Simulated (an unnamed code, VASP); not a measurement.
**Ag in VASP and in the unnamed code**

```
Ag
1.0
     0.00000    2.02721    2.02721
     2.02721    0.00000    2.02721
     2.02721    2.02721    0.00000
Ag
1
Direct
  0.00000 0.00000 0.00000
```

Alike in both runs: functional PBEsol; k mesh 20 × 20 × 20; occupations fermi-dirac, width 0.15 eV; no spin polarisation.

The unnamed code relaxed the structure, and its values are those at the end. VASP's run is a single point on that final structure, the one shown.

|  | VASP | unnamed code |
| --- | --- | --- |
| version | VASP 6.6.1 | unnamed code |
| potentials or method | VASP PAW PBE potentials, release 64 (Ag) | scalar-relativistic, plane waves, PAW |
| plane-wave cutoff (eV) | 520 | 420 |
| valence electrons in the cell | 11 | 19 |

```csv
,VASP,unnamed code,unnamed code less VASP
gap on the k mesh at the Fermi level (eV),none,none,-
pressure (GPa),-0.2,0.0,+0.23
```

VASP's potentials were made for PBE, not for PBEsol. A gap of «none» marks a metal or a gap that the smearing closes. VASP's potentials hold 11 valence electrons a cell and the unnamed code's 19, so a difference there can come from the potentials and not from the codes.

How long it took:

|  | VASP | unnamed code |
| --- | --- | --- |
| wall time | not given | 8.6 s |
| run on | 1 core | 1 thread |
| processor | Intel Xeon Platinum 8488C (Sapphire Rapids) | not recorded |
| launch command | `mpirun -np 1 vasp_std > vasp.out` | `dft run input.yaml --threads 1 --pin off --max-ram 2560MiB --backend cpu --events-out ev --progress --plain --runs-dir out` |

Each time is that of a single run on a host shared with other jobs, which can slow it. The unnamed code's time covers its whole relaxation, of 2 steps. The unnamed code was a development build. These times show the scale of the cost.
